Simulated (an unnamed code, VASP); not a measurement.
**Sb: VASP beside the unnamed code**

The input INCAR:

```
SYSTEM = Sb
AGGAC = 1.0 ; AGGAX = 1.0
ALDAC = 0.0 ; ALDAX = 1.0
ALGO = Normal ; EDIFF = 1E-6
EDIFFG = -0.01 ; ENCUT = 600
GGA = B5 ; IBRION = 2
ISIF = 3 ; ISMEAR = -1
LASPH = .True. ; LCHARG = .False.
LREAL = .False. ; LWAVE = .False.
NELM = 60 ; NSW = 60
PREC = Accurate ; SIGMA = 0.05
```

File KPOINTS:

```
k-points
0
Gamma
  9 9 5
  0 0 0
```

Contents of POSCAR:

```
Sb
1.0
    3.3545324186      0.0000000000      0.0000000000
   -1.6772662093      2.9051102923      0.0000000000
    0.0000000000      0.0000000000      5.4701606500
Sb
2
Direct
    0.6666666667      0.3333333333      0.7500000000
    0.3333333333      0.6666666667      0.2500000000
```

The input input.yaml:

```yaml
crystal:
  lattice:
    - [3.3545324186, 0.0, 0.0]
    - [-1.6772662093, 2.9051102923, 0.0]
    - [0.0, 0.0, 5.47016065]
  atoms:
    - { symbol: Sb, position: [0.6666666667, 0.3333333333, 0.75] }
    - { symbol: Sb, position: [0.3333333333, 0.6666666667, 0.25] }
hamiltonian:
  xc: blyp
  pseudopotentials: { kind: paw }
kpoints:
  mp_grid: { grid: [9, 9, 5] }
scf:
  occupations: { method: fermi_dirac, width: 0.05 }
output:
  forces: true
  stress: true
  eigenvalues: true
  write_density: true
  write_potential: true
  elf: true
  volumetric_format: npy
relax:
  f_tol: 0.01
  max_steps: 40
  cell: { stress_tol: 0.05 }
```

Alike in both runs: task relaxation of cell and atoms; functional BLYP; k mesh 9 × 9 × 5; occupations fermi-dirac, width 0.05 eV; no spin polarisation.

|  | VASP | unnamed code |
| --- | --- | --- |
| version | VASP 6.6.1 | unnamed code |
| potentials or method | VASP PAW PBE potentials, release 64 (Sb) | unnamed-code PAW |
| plane-wave cutoff (eV) | 600 | 420 |
| valence electrons in the cell | 10 | 30 |

|  | VASP | unnamed code | unnamed code less VASP |
| --- | --- | --- | --- |
| gap on the k mesh at the Fermi level, each at its own relaxed structure (eV) | none | none | - |
| relaxed volume (Å³/atom) | 33.24 | 33.14 | -0.093 |
| relaxed cell length with the largest relative difference (Å) | 4.160 | 4.152 | -0.0083 |

VASP's potentials were made for PBE, not for BLYP. A gap of «none» marks a metal or a gap that the smearing closes. VASP's potentials hold 10 valence electrons a cell and the unnamed code's 30, so a difference there can come from the potentials and not from the codes.

Neither program's run includes spin-orbit coupling. Noted on VASP's run: the volume moved by over 15 %. Noted on the unnamed code's run: the volume moved by over 15 %; the plane-wave basis is chosen anew once the cell has moved, so the energies of steps on either side of that aren't comparable.

How long it took:

- unnamed code: 22 s of wall time on 2 threads of an Arm Neoverse V2, started by `dft run input.yaml --threads 2 --pin off --max-ram 5632MiB --backend cpu --events-out ev --progress --plain --runs-dir out`.

Each run was timed once on a shared host, so it is rough. The unnamed code's time covers its whole relaxation, of 24 steps. The unnamed code was a development build. These times show the scale of the cost.
